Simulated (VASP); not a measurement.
The system is AlC.

```
Al C
1.0
     0.00000    2.29893    2.29893
     2.29893    0.00000    2.29893
     2.29893    2.29893    0.00000
Al C
1 1
Direct
  0.00000 0.00000 0.00000
  0.25000 0.25000 0.25000
```

```yaml
Program: VASP 6.6.1
Task: relaxation of cell and atoms
Functional: PBE
Potentials_or_basis: VASP PAW PBE potentials, release 64 (Al, C)
Cutoff: 600 eV
k_mesh: 7 × 7 × 7
Occupations: gaussian, width 0.2 eV
Spin: no spin polarisation
```

At the start: pressure 5.6 GPa; volume 12.15 Å³/atom.

Task: Where does the relaxation end?

Result: Over 3 steps the energy falls by 8.1 meV/atom and the volume is 12.63 Å³/atom (+3.9 %); space group F-43m (No. 216, to 0.1 Å) before and after.

The path:
| step | energy change (eV) | largest force (eV/Å) | pressure (GPa) | volume (Å³) |
| --- | --- | --- | --- | --- |
| 1 | 0.0000 | 0.0000 | 5.62 | 24.30 |
| 2 | -0.0108 | 0.0000 | -2.93 | 25.83 |
| 3 | -0.0162 | 0.0000 | 0.00 | 25.25 |

Final structure:
```
CELL_PARAMETERS angstrom
0.00000 2.32858 2.32858
2.32858 0.00000 2.32858
2.32858 2.32858 0.00000
ATOMIC_POSITIONS crystal
Al 0.00000 0.00000 0.00000
C 0.25000 0.25000 0.25000
```

Caveat: an odd number of electrons without spin polarisation forces a metal; a magnetic or distorted state may lie lower.

Timing: the PBE cell relaxation behind this (2 atoms in its input) took 11 s (wall time) on one MPI rank of Intel Xeon 8481C. Launch command: `mpirun -np 1 vasp_std > vasp.out`. The host was shared, so the time is rough.
